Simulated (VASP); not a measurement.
# In2Sb3O in VASP: notebook

The runs below take In2Sb3O through single point, with PBE.

Everything below comes from runs of VASP 6.6.1. Logs are shortened: lines on timing, memory, paths and dates and some standing lists are left out, and cuts for length are marked.

### Step 1. The cell of the first run

It takes space group P-3m1 (No. 164, trigonal). The conventional cell has a = 5.855 Å, b = 5.855 Å, c = 5.847 Å, α = 90.00°, β = 90.00°, γ = 120.00°. Within 4.4 Å of In (site symmetry 3m) lie 6 Sb at 3.37 to 3.38 Å and 3 O at 3.38 Å and 3 In at 3.38 Å. Sb (site symmetry 2/m) has 4 Sb at 2.93 Å and 4 In at 3.37 to 3.38 Å within 3.9 Å. Within 4.4 Å of O (site symmetry -3m) lie 6 In at 3.38 Å and 12 Sb at 4.14 Å.

The cell was generated, and may not be a known phase.

### Step 2. Single point, PBE

The input, INCAR:

```
PREC     = Accurate       # precision mode
ENCUT    = 600            # plane-wave cutoff, eV
EDIFF    = 1E-6           # SCF threshold, eV
ISMEAR   = 0              # smearing method
SIGMA    = 0.2            # smearing width, eV
LREAL    = False          # projectors in reciprocal space
LASPH    = True           # aspherical terms in the spheres
NELM     = 120            # most SCF steps
ALGO     = Normal         # electronic algorithm
ISIF     = 2              # what is computed and relaxed
LWAVE    = False          # write WAVECAR
LCHARG   = False          # write CHGCAR
GGA      = PE             # functional
NBANDS   = 32             # bands
GGA_COMPAT= False
```

The input, KPOINTS:

```
Automatic mesh
0
Gamma
  3 3 3
```

The input, POSCAR:

```
In2Sb3O
1.0
    5.8547754528      0.0000000028      0.0000000000
   -2.9273877288      5.0703842742      0.0000000000
    0.0000000000      0.0000000000      5.8473648433
In Sb O
2 3 1
Direct
    0.6666666667      0.3333333333      0.5009885321
    0.3333333333      0.6666666667      0.4990114679
    0.5000000000      0.0000000000      0.0000000000
    0.0000000000      0.5000000000      0.0000000000
    0.5000000000      0.5000000000      0.0000000000
    0.0000000000      0.0000000000      0.5000000000
```

Potentials or basis: VASP PAW PBE potentials, release 64 (In_d, Sb, O).

Run with:

```console
cat potpaw_PBE.64/In_d/POTCAR potpaw_PBE.64/Sb/POTCAR potpaw_PBE.64/O/POTCAR > POTCAR
mpirun -np 1 vasp_std > vasp.out
```

OUTCAR:

```text
PREC = Accurate
   ENCUT = 600
   EDIFF = 1E-6
   ISMEAR = 0
   LREAL = False
   LASPH = True
   NELM = 120
   ISIF = 2
   GGA = PE

 ion  position               nearest neighbor table
   1  0.667  0.333  0.501-   4 3.37   3 3.37   5 3.37   2 3.38   2 3.38   2 3.38   4 3.38   3 3.38
                             5 3.38
   2  0.333  0.667  0.499-   4 3.37   3 3.37   5 3.37   1 3.38   1 3.38   1 3.38   4 3.38   3 3.38
                             5 3.38
   3  0.500  0.000  0.000-   5 2.93   5 2.93   4 2.93   4 2.93   1 3.37   2 3.37   1 3.38   2 3.38

   4  0.000  0.500  0.000-   5 2.93   5 2.93   3 2.93   3 2.93   1 3.37   2 3.37   1 3.38   2 3.38

   5  0.500  0.500  0.000-   4 2.93   4 2.93   3 2.93   3 2.93   1 3.37   2 3.37   1 3.38   2 3.38

   6  0.000  0.000  0.500-

  LATTYP: Found a hexagonal cell.
 ALAT       =     5.8547754528
 C/A-ratio  =     0.9987342624

  Lattice vectors:

 A1 = (   5.8547754528,   0.0000000028,   0.0000000000)
 A2 = (  -2.9273877288,   5.0703842742,   0.0000000000)
 A3 = (   0.0000000000,   0.0000000000,   5.8473648433)

Analysis of symmetry for initial positions (statically):
=====================================================================
 Subroutine PRICEL returns:
 Original cell was already a primitive cell.

 Routine SETGRP: Setting up the symmetry group for a
 hexagonal supercell.

 Subroutine GETGRP returns: Found 12 space group operations
 (whereof 12 operations were pure point group operations)
 out of a pool of 24 trial point group operations.

The static configuration has the point symmetry D_3d.

Analysis of symmetry for dynamics (positions and initial velocities):
=====================================================================
 Subroutine PRICEL returns:
 Original cell was already a primitive cell.

 Routine SETGRP: Setting up the symmetry group for a
 hexagonal supercell.

 Subroutine GETGRP returns: Found 12 space group operations
 (whereof 12 operations were pure point group operations)
 out of a pool of 24 trial point group operations.

The dynamic configuration has the point symmetry D_3d.

 Subroutine INISYM returns: Found 12 space group operations
 (whereof 12 operations are pure point group operations),
 and found     1 'primitive' translations

----------------------------------------------------------------------------------------

                                     Primitive cell

  volume of cell :     173.5846

  direct lattice vectors                    reciprocal lattice vectors
     5.854775453  0.000000003  0.000000000     0.170800743  0.098611855  0.000000000
    -2.927387729  5.070384274  0.000000000    -0.000000000  0.197223710  0.000000000
     0.000000000  0.000000000  5.847364843     0.000000000  0.000000000  0.171017206

  length of vectors
     5.854775453  5.854775453  5.847364843     0.197223710  0.197223710  0.171017206

  position of ions in fractional coordinates (direct lattice)
     0.666666667  0.333333333  0.500988532
     0.333333333  0.666666667  0.499011468
     0.500000000  0.000000000  0.000000000
     1.000000000  0.500000000  0.000000000
     0.500000000  0.500000000  0.000000000
     0.000000000  0.000000000  0.500000000

  ion indices of the primitive-cell ions
   primitive index   ion index
                 1           1
                 2           2
                 3           3
                 4           4
                 5           5
                 6           6

----------------------------------------------------------------------------------------

 KPOINTS: Automatic mesh

Automatic generation of k-mesh.
 Grid dimensions read from file:
 generate k-points for:    3    3    3

 Generating k-lattice:

  Cartesian coordinates                     Fractional coordinates (reciprocal lattice)
     0.056933581  0.032870618  0.000000000     0.333333333 -0.000000000  0.000000000
    -0.000000000  0.065741237  0.000000000    -0.000000000  0.333333333  0.000000000
     0.000000000  0.000000000  0.057005735     0.000000000  0.000000000  0.333333333

  Length of vectors
     0.065741237  0.065741237  0.057005735

  Shift w.r.t. Gamma in fractional coordinates (k-lattice)
     0.000000000  0.000000000  0.000000000

 Subroutine IBZKPT returns following result:
 ===========================================

 Found      7 irreducible k-points:

 Following reciprocal coordinates:
            Coordinates               Weight
  0.000000  0.000000  0.000000      1.000000
  0.333333  0.000000  0.000000      6.000000
  0.333333  0.333333  0.000000      2.000000
  0.000000  0.000000  0.333333      2.000000
  0.333333  0.000000  0.333333      6.000000
 -0.000000  0.333333  0.333333      6.000000
  0.333333  0.333333  0.333333      4.000000
   k-points           NKPTS =      7   k-points in BZ     NKDIM =      7   number of bands    NBANDS=     32
   number of dos      NEDOS =    301   number of ions     NIONS =      6
   total plane-waves  NPLWV = 110592
   dimension x,y,z NGX =    48 NGY =   48 NGZ =   48
   dimension x,y,z NGXF=    96 NGYF=   96 NGZF=   96
   ions per type =               2   3   1
   NGX,Y,Z   is equivalent  to a cutoff of  13.63, 13.63, 13.65 a.u.
   NGXF,Y,Z  is equivalent  to a cutoff of  27.26, 27.26, 27.29 a.u.
 SYSTEM =  unknown system
   PREC   = accura    normal or accurate (medium, high low for compatibility)
   ISTART =      0    job   : 0-new  1-cont  2-samecut
   ICHARG =      2    charge: 1-file 2-atom 10-const
   ISPIN  =      1    spin polarized calculation?
   LNONCOLLINEAR =      F non collinear calculations
   LSORBIT =      F    spin-orbit coupling
   LASPH  =      T    aspherical Exc in radial PAW
   ENCUT  =  600.0 eV  44.10 Ry    6.64 a.u.  11.69 11.69 11.68*2*pi/ulx,y,z
   NELM   =    120;   NELMIN=  2; NELMDL= -5     # of ELM steps
   EDIFF  = 0.1E-05   stopping-criterion for ELM
   LREAL  =      F    real-space projection
   EDIFFG = 0.1E-04   stopping-criterion for IOM
   NSW    =      0    number of steps for IOM
   IBRION =     -1    ionic relax: 0-MD 1-quasi-New 2-CG
   NFREE  =      0    steps in history (QN), initial steepest desc. (CG)
   ISIF   =      2    stress and relaxation
   ISYM   =      2    0-nonsym 1-usesym 2-fastsym
   POTIM  = 0.5000    time-step for ionic-motion
   TEBEG  =    0.0;   TEEND  =   0.0 temperature during run
   PSTRESS=    0.0 pullay stress
   NELECT =      47.0000    total number of electrons
   NUPDOWN=      -1.0000    fix difference up-down
   EMIN   =  10.00;   EMAX   =-10.00  energy-range for DOS
   EFERMI =   0.00;   METHOD = LEGACY
   ISMEAR =     0;   SIGMA  =   0.20  broadening in eV -4-tet -1-fermi 0-gaus
   EFERMI_NEDOS =   21; number of points for ismear=-14 and -15
   IALGO  =     38    algorithm
   IMIX   =      4    mixing-type and parameters
     AMIX     =   0.40;   BMIX     =  1.00
     AMIX_MAG =   1.60;   BMIX_MAG =  1.00
  volume/ion in A,a.u.               =      28.93       195.23
  Fermi-wavevector in a.u.,A,eV,Ry     =   1.059100  2.001409 15.261560  1.121693
  Thomas-Fermi vector in A             =   2.194433
   LORBIT       =      0    0 simple, 1 ext, 2 COOP (PROOUT), +10 PAW based schemes
   GGA     = PE    functional components
   LHFCALC =     F    Hartree Fock is set to
   AEXX    =    0.0000 exact exchange contribution
   IVDW    =     0    specifies the selected vdW correction
   LEPSILON=     F    determine dielectric tensor
   LRPA    =     F    only Hartree local field effects (RPA)
 non-spin polarized calculation
 Gauss-broadening in eV      SIGMA  =   0.20
  energy-cutoff  :      600.00
  volume of cell :      173.58
 maximum number of plane-waves:      5814
 NGX is ok and might be reduce to    48
   NGX = 23   NGY = 23   NGZ = 23

 number of electron      46.9999996 magnetization

 Free energy of the ion-electron system (eV)
  ---------------------------------------------------
  ext. energy  EPLUGINS =         0.00000000
  ---------------------------------------------------
  free energy    TOTEN  =       -20.06036946 eV

  energy without entropy =      -19.91109865  energy(sigma->0) =      -19.98573406

 E-fermi :   4.8711     XC(G=0):  -9.1242

 val. band max:        4.8466347032   @ k =  -0.0000   0.3333   0.3333
 cond. band min:       4.8922707079   @ k =   0.3333   0.3333   0.3333
 fundamental gap:      0.0456360046
 Fermi energy:         4.8710779540

 k-point     1 :       0.0000    0.0000    0.0000
  band No.  band energies     occupation
      1     -10.0860      2.00000
      2      -9.5217      2.00000
      3      -9.4649      2.00000
      4      -9.4649      2.00000
      5      -9.4432      2.00000
      6      -9.4432      2.00000
[... 24 lines left out ...]
     31      10.2606      0.00000
     32      10.5016      0.00000

 k-point     2 :       0.3333    0.0000    0.0000
  band No.  band energies     occupation
      1     -10.0822      2.00000
      2      -9.5135      2.00000
      3      -9.4791      2.00000
      4      -9.4757      2.00000
      5      -9.4695      2.00000
      6      -9.4520      2.00000
[... 24 lines left out ...]
     31      10.3328      0.00000
     32      10.4296      0.00000

 k-point     3 :       0.3333    0.3333    0.0000
  band No.  band energies     occupation
      1     -10.0837      2.00000
      2      -9.4902      2.00000
      3      -9.4902      2.00000
      4      -9.4896      2.00000
      5      -9.4741      2.00000
      6      -9.4267      2.00000
[... 24 lines left out ...]
     31       9.4272      0.00000
     32      10.2647      0.00000

 k-point     4 :       0.0000    0.0000    0.3333
  band No.  band energies     occupation
      1     -10.0844      2.00000
      2      -9.4924      2.00000
      3      -9.4690      2.00000
      4      -9.4690      2.00000
      5      -9.4430      2.00000
      6      -9.4430      2.00000
[... 24 lines left out ...]
     31       9.2158      0.00000
     32       9.2158      0.00000

 k-point     5 :       0.3333    0.0000    0.3333
  band No.  band energies     occupation
      1     -10.0810      2.00000
      2      -9.4983      2.00000
      3      -9.4789      2.00000
      4      -9.4742      2.00000
      5      -9.4702      2.00000
      6      -9.4572      2.00000
[... 24 lines left out ...]
     31       9.1802      0.00000
     32       9.9569      0.00000

 k-point     6 :      -0.0000    0.3333    0.3333
  band No.  band energies     occupation
      1     -10.0810      2.00000
      2      -9.4982      2.00000
      3      -9.4789      2.00000
      4      -9.4741      2.00000
      5      -9.4703      2.00000
      6      -9.4571      2.00000
[... 24 lines left out ...]
     31       9.1687      0.00000
     32       9.9587      0.00000

 k-point     7 :       0.3333    0.3333    0.3333
  band No.  band energies     occupation
      1     -10.0828      2.00000
      2      -9.4894      2.00000
      3      -9.4813      2.00000
      4      -9.4813      2.00000
      5      -9.4795      2.00000
      6      -9.4313      2.00000
[... 24 lines left out ...]
     31       8.1135      0.00000
     32       9.6677      0.00000

------------------------ aborting loop because EDIFF is reached ----------------------------------------

  FORCE on cell =-STRESS in cart. coord.  units (eV):
  Direction    XX          YY          ZZ          XY          YZ          ZX
  --------------------------------------------------------------------------------------
  -------------------------------------------------------------------------------------
  Total        0.0346874      0.0346874      0.4881588      0.0000000      0.0000000     -0.0000000
  in kB        0.3201625      0.3201625      4.5056801      0.0000000      0.0000000     -0.0000000
  external PRESSURE =       1.7153351 kB  Pullay stress =       0.0000000 kB

 VOLUME and BASIS-vectors are now :
 -----------------------------------------------------------------------------
  energy-cutoff  :      600.00
  volume of cell :      173.58
      direct lattice vectors                 reciprocal lattice vectors
     5.854775453  0.000000003  0.000000000     0.170800743  0.098611855  0.000000000
    -2.927387729  5.070384274  0.000000000    -0.000000000  0.197223710  0.000000000
     0.000000000  0.000000000  5.847364843     0.000000000  0.000000000  0.171017206

 POSITION                                       TOTAL-FORCE (eV/Angst)
 -----------------------------------------------------------------------------------
      2.92739      1.69013      2.92946        -0.000000      0.000000     -0.013444
     -0.00000      3.38026      2.91790         0.000000     -0.000000      0.013444
      2.92739      0.00000      0.00000        -0.000000      0.000000      0.000000
     -1.46369      2.53519      0.00000        -0.000000      0.000000      0.000000
      1.46369      2.53519      0.00000        -0.000000      0.000000      0.000000
      0.00000      0.00000      2.92368        -0.000000      0.000000      0.000000
 -----------------------------------------------------------------------------------
    total drift:                               -0.000000      0.000000      0.000000

  FREE ENERGIE OF THE ION-ELECTRON SYSTEM (eV)
  ---------------------------------------------------
  free  energy   TOTEN  =       -20.0603694629 eV

  energy  without entropy=      -19.9110986534  energy(sigma->0) =      -19.98573406
```

Wall time 75 s (1 thread of Intel Xeon (Emerald Rapids), shared host); peak memory 0.34 GiB.

Results:

```yaml
Free_energy: -20.0604 eV
Pressure: 0.2 GPa
Largest_force: 0.013 eV/Å
Band_gap_on_the_k_mesh: zero (an odd number of electrons rules out a gap without spin polarisation)
```

Forces on the atoms (eV/Å):
```
In   0.000  0.000 -0.013
In   0.000  0.000  0.013
Sb   0.000  0.000  0.000
Sb   0.000  0.000  0.000
Sb   0.000  0.000  0.000
O    0.000  0.000  0.000
```

Stress tensor (GPa, compression positive):
```
0.03 0.00 0.00
0.00 0.03 0.00
0.00 0.00 0.45
```

Caveat: the k points lie up to 0.41 Å⁻¹ apart, too coarse for converged energies and pressures of a metal; spin-orbit coupling is left out, which moves the levels of the heavy elements; an odd number of electrons without spin polarisation forces a metal; a magnetic or distorted state may lie lower.

(Continued in part 2 of 2.)

The gap in the log of VASP goes by the Fermi energy; the results here count the filled bands.